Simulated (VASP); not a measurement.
# Ti3Pt (Pm-3n) in VASP: a series of runs, part 2 of 2

VASP 6.6.1. The steps go on from the part before.

## Step 4: Single point, r2SCAN

This run uses another cell than the first one, of 15.54 Å³/atom.

Input file POSCAR:

```
Ti3Pt
1.0
    4.9909337000      0.0000000000      0.0000000000
    0.0000000000      4.9909337000      0.0000000000
    0.0000000000      0.0000000000      4.9909337000
Ti Pt
6 2
Direct
    0.2500000000      0.0000000000      0.5000000000
    0.5000000000      0.7500000000      0.0000000000
    0.7500000000      0.0000000000      0.5000000000
    0.5000000000      0.2500000000      0.0000000000
    0.0000000000      0.5000000000      0.7500000000
    0.0000000000      0.5000000000      0.2500000000
    0.0000000000      0.0000000000      0.0000000000
    0.5000000000      0.5000000000      0.5000000000
```

Input file INCAR.step1:

```
SYSTEM = Ti3Pt
PREC = Accurate
ENCUT = 520
ISMEAR = -1
SIGMA = 0.1
LREAL = .False.
LASPH = .True.
NELM = 100
NBANDS = 56
GGA = PE
ALGO = Normal
EDIFF = 1E-4
LWAVE = .True.
LCHARG = .False.
```

Input file INCAR.step2:

```
SYSTEM = Ti3Pt
PREC = Accurate
ENCUT = 520
EDIFF = 1E-7
ISMEAR = -1
SIGMA = 0.1
LREAL = .False.
LASPH = .True.
NELM = 100
ALGO = Normal
ISIF = 2
LWAVE = .False.
LCHARG = .True.
METAGGA = R2SCAN
LMIXTAU = .True.
LELF = .True.
LVHAR = .True.
NBANDS = 56
ISTART = 1
```

Input file KPOINTS:

```
Automatic mesh
0
Gamma
  7 7 7
  0 0 0
```

Potentials or basis: VASP PAW PBE potentials, release 64 (Ti_sv, Pt).

Started as:

```sh
$ cat potpaw_PBE.64/Ti_sv/POTCAR potpaw_PBE.64/Pt/POTCAR > POTCAR
$ cp INCAR.step1 INCAR
$ mpirun -np 1 vasp_std > vasp.out
$ cp INCAR.step2 INCAR
$ mpirun -np 1 vasp_std > vasp.out
```

OUTCAR:

```text
SYSTEM = Ti3Pt
   PREC = Accurate
   ENCUT = 520
   EDIFF = 1E-7
   ISMEAR = -1
   LREAL = .False.
   LASPH = .True.
   NELM = 100
   ISIF = 2
   METAGGA = R2SCAN
   ISTART = 1

 ion  position               nearest neighbor table
   1  0.250  0.000  0.500-   3 2.50   3 2.50   8 2.79   7 2.79   8 2.79   7 2.79
   2  0.500  0.750  0.000-   4 2.50   4 2.50   8 2.79   8 2.79   7 2.79   7 2.79
   3  0.750  0.000  0.500-   1 2.50   1 2.50   8 2.79   7 2.79   8 2.79   7 2.79
   4  0.500  0.250  0.000-   2 2.50   2 2.50   8 2.79   8 2.79   7 2.79   7 2.79
   5  0.000  0.500  0.750-   6 2.50   6 2.50   8 2.79   7 2.79   7 2.79   8 2.79
   6  0.000  0.500  0.250-   5 2.50   5 2.50   8 2.79   7 2.79   7 2.79   8 2.79
   7  0.000  0.000  0.000-   1 2.79   2 2.79   3 2.79   4 2.79   5 2.79   6 2.79   1 2.79   3 2.79
                             5 2.79   6 2.79   2 2.79   4 2.79
   8  0.500  0.500  0.500-   1 2.79   2 2.79   3 2.79   4 2.79   5 2.79   6 2.79   2 2.79   4 2.79
                             1 2.79   3 2.79   5 2.79   6 2.79

  LATTYP: Found a simple cubic cell.
 ALAT       =     4.9909337000

  Lattice vectors:

 A1 = (   4.9909337000,   0.0000000000,   0.0000000000)
 A2 = (   0.0000000000,   4.9909337000,   0.0000000000)
 A3 = (   0.0000000000,   0.0000000000,   4.9909337000)

Analysis of symmetry for initial positions (statically):
=====================================================================
 Subroutine PRICEL returns:
 Original cell was already a primitive cell.

 Routine SETGRP: Setting up the symmetry group for a
 simple cubic supercell.

 Subroutine GETGRP returns: Found 48 space group operations
 (whereof 24 operations were pure point group operations)
 out of a pool of 48 trial point group operations.

The static configuration has the point symmetry T_h .
 The point group associated with its full space group is O_h .

Analysis of symmetry for dynamics (positions and initial velocities):
=====================================================================
 Subroutine PRICEL returns:
 Original cell was already a primitive cell.

 Routine SETGRP: Setting up the symmetry group for a
 simple cubic supercell.

 Subroutine GETGRP returns: Found 48 space group operations
 (whereof 24 operations were pure point group operations)
 out of a pool of 48 trial point group operations.

The dynamic configuration has the point symmetry T_h .
 The point group associated with its full space group is O_h .

 Subroutine INISYM returns: Found 48 space group operations
 (whereof 24 operations are pure point group operations),
 and found     1 'primitive' translations

----------------------------------------------------------------------------------------

                                     Primitive cell

  volume of cell :     124.3213

  direct lattice vectors                    reciprocal lattice vectors
     4.990933700  0.000000000  0.000000000     0.200363311  0.000000000  0.000000000
     0.000000000  4.990933700  0.000000000     0.000000000  0.200363311  0.000000000
     0.000000000  0.000000000  4.990933700     0.000000000  0.000000000  0.200363311

  length of vectors
     4.990933700  4.990933700  4.990933700     0.200363311  0.200363311  0.200363311

  position of ions in fractional coordinates (direct lattice)
     0.250000000  0.000000000  0.500000000
     0.500000000  0.750000000  0.000000000
[... 51 lines left out ...]
  0.285714  0.142857  0.000000     24.000000
[... 12 lines left out ...]
  0.428571  0.428571  0.285714     24.000000
  0.428571  0.428571  0.428571      8.000000
   k-points           NKPTS =     20   k-points in BZ     NKDIM =     20   number of bands    NBANDS=     56
   number of dos      NEDOS =    301   number of ions     NIONS =      8
   total plane-waves  NPLWV =  64000
   dimension x,y,z NGX =    40 NGY =   40 NGZ =   40
   dimension x,y,z NGXF=    80 NGYF=   80 NGZF=   80
   ions per type =               6   2
   NGX,Y,Z   is equivalent  to a cutoff of  13.32, 13.32, 13.32 a.u.
   NGXF,Y,Z  is equivalent  to a cutoff of  26.65, 26.65, 26.65 a.u.
 SYSTEM =  Ti3Pt
   PREC   = accura    normal or accurate (medium, high low for compatibility)
   ISTART =      1    job   : 0-new  1-cont  2-samecut
   ICHARG =      0    charge: 1-file 2-atom 10-const
   ISPIN  =      1    spin polarized calculation?
   LNONCOLLINEAR =      F non collinear calculations
   LSORBIT =      F    spin-orbit coupling
   LASPH  =      T    aspherical Exc in radial PAW
   ENCUT  =  520.0 eV  38.22 Ry    6.18 a.u.   9.28  9.28  9.28*2*pi/ulx,y,z
   NELM   =    100;   NELMIN=  2; NELMDL=  0     # of ELM steps
   EDIFF  = 0.1E-06   stopping-criterion for ELM
   LREAL  =      F    real-space projection
   EDIFFG = 0.1E-05   stopping-criterion for IOM
   NSW    =      0    number of steps for IOM
   IBRION =     -1    ionic relax: 0-MD 1-quasi-New 2-CG
   NFREE  =      0    steps in history (QN), initial steepest desc. (CG)
   ISIF   =      2    stress and relaxation
   ISYM   =      2    0-nonsym 1-usesym 2-fastsym
   POTIM  = 0.5000    time-step for ionic-motion
   TEBEG  =    0.0;   TEEND  =   0.0 temperature during run
   PSTRESS=    0.0 pullay stress
   NELECT =      92.0000    total number of electrons
   NUPDOWN=      -1.0000    fix difference up-down
   EMIN   =  10.00;   EMAX   =-10.00  energy-range for DOS
   EFERMI =   0.00;   METHOD = LEGACY
   ISMEAR =    -1;   SIGMA  =   0.10  broadening in eV -4-tet -1-fermi 0-gaus
   EFERMI_NEDOS =   21; number of points for ismear=-14 and -15
   IALGO  =     38    algorithm
   IMIX   =      4    mixing-type and parameters
     AMIX     =   0.40;   BMIX     =  1.00
     AMIX_MAG =   1.60;   BMIX_MAG =  1.00
  volume/ion in A,a.u.               =      15.54       104.87
  Fermi-wavevector in a.u.,A,eV,Ry     =   1.480775  2.798258 29.833407  2.192694
  Thomas-Fermi vector in A             =   2.594767
   LORBIT       =      0    0 simple, 1 ext, 2 COOP (PROOUT), +10 PAW based schemes
   METAGGA = R2SCAN    functional components
   LHFCALC =     F    Hartree Fock is set to
   AEXX    =    0.0000 exact exchange contribution
   IVDW    =     0    specifies the selected vdW correction
   LEPSILON=     F    determine dielectric tensor
   LRPA    =     F    only Hartree local field effects (RPA)
 non-spin polarized calculation
  energy-cutoff  :      520.00
  volume of cell :      124.32
 maximum number of plane-waves:      3407
 NGX is ok and might be reduce to    40

 number of electron      91.9999966 magnetization

 Free energy of the ion-electron system (eV)
  ---------------------------------------------------
  ext. energy  EPLUGINS =         0.00000000
  ---------------------------------------------------
  free energy    TOTEN  =      -186.40510252 eV

  energy without entropy =     -186.11765181  energy(sigma->0) =     -186.26137716

 E-fermi :   9.7253     XC(G=0): -13.3808

 val. band max:        9.7181210748   @ k =   0.4286   0.4286   0.0000
 cond. band min:       9.7343283494   @ k =   0.4286   0.4286   0.4286
 fundamental gap:      0.0162072746
 Fermi energy:         9.7252990112

 k-point     1 :       0.0000    0.0000    0.0000
  band No.  band energies     occupation
      1     -49.1722      2.00000
      2     -49.1003      2.00000
      3     -49.1003      2.00000
      4     -48.9043      2.00000
      5     -48.9043      2.00000
      6     -48.9043      2.00000
[... 1169 lines left out ...]
     55      12.1552      0.00000
     56      12.1553      0.00000

------------------------ aborting loop because EDIFF is reached ----------------------------------------

  FORCE on cell =-STRESS in cart. coord.  units (eV):
  Direction    XX          YY          ZZ          XY          YZ          ZX
  --------------------------------------------------------------------------------------
  -------------------------------------------------------------------------------------
  Total        3.1423036      3.1423036      3.1423036      0.0000000      0.0000000      0.0000000
  in kB       40.4961114     40.4961114     40.4961114      0.0000000      0.0000000      0.0000000
  external PRESSURE =      40.4961114 kB  Pullay stress =       0.0000000 kB

 VOLUME and BASIS-vectors are now :
 -----------------------------------------------------------------------------
  energy-cutoff  :      520.00
  volume of cell :      124.32
      direct lattice vectors                 reciprocal lattice vectors
     4.990933700  0.000000000  0.000000000     0.200363311  0.000000000  0.000000000
     0.000000000  4.990933700  0.000000000     0.000000000  0.200363311  0.000000000
     0.000000000  0.000000000  4.990933700     0.000000000  0.000000000  0.200363311

 POSITION                                       TOTAL-FORCE (eV/Angst)
 -----------------------------------------------------------------------------------
      1.24773      0.00000      2.49547        -0.000000     -0.000000     -0.000000
      2.49547      3.74320      0.00000        -0.000000     -0.000000      0.000000
      3.74320      0.00000      2.49547         0.000000      0.000000     -0.000000
      2.49547      1.24773      0.00000        -0.000000      0.000000     -0.000000
      0.00000      2.49547      3.74320        -0.000000      0.000000     -0.000000
      0.00000      2.49547      1.24773         0.000000      0.000000      0.000000
      0.00000      0.00000      0.00000        -0.000000     -0.000000     -0.000000
      2.49547      2.49547      2.49547        -0.000000     -0.000000     -0.000000
 -----------------------------------------------------------------------------------
    total drift:                                0.000000     -0.000000      0.000000

  FREE ENERGIE OF THE ION-ELECTRON SYSTEM (eV)
  ---------------------------------------------------
  free  energy   TOTEN  =      -186.4051025156 eV

  energy  without entropy=     -186.1176518144  energy(sigma->0) =     -186.26137716
```

Wall time 15 min (1 thread of Intel Xeon 8259CL, shared host); peak memory 0.33 GiB.

Results:

```
Free energy            : -186.4051 eV
Pressure               : 4.0 GPa
Band gap on the k mesh : zero (bands 46 and 47 overlap by 0.47 eV)
```

Caveat: the cell stands under pressure; the PAW data sets were made with another functional, which shifts forces and pressure a little; spin-orbit coupling is left out, which moves the levels of the heavy elements.

## Step 5: Overview

```csv
cell,gap on the mesh (eV),pressure (GPa)
"a = 4.922 Å, 8 atoms",none,12.4
"a = 4.957 Å, 8 atoms",none,8.0
"a = 4.991 Å, 8 atoms",none,4.0
```

Alike in all rows: task single point; level r2SCAN; potentials or basis VASP PAW PBE potentials, release 64 (Ti_sv, Pt); no spin polarisation; k mesh 7 × 7 × 7; cutoff (eV) 520; smearing fermi-dirac 0.1 eV.

Caveats: the cell stands under pressure; the PAW data sets were made with another functional, which shifts forces and pressure a little; spin-orbit coupling is left out, which moves the levels of the heavy elements.

Absolute energies hang on the potentials; compare differences alone.

The gap in the log of VASP goes by the Fermi energy; the results here count the filled bands.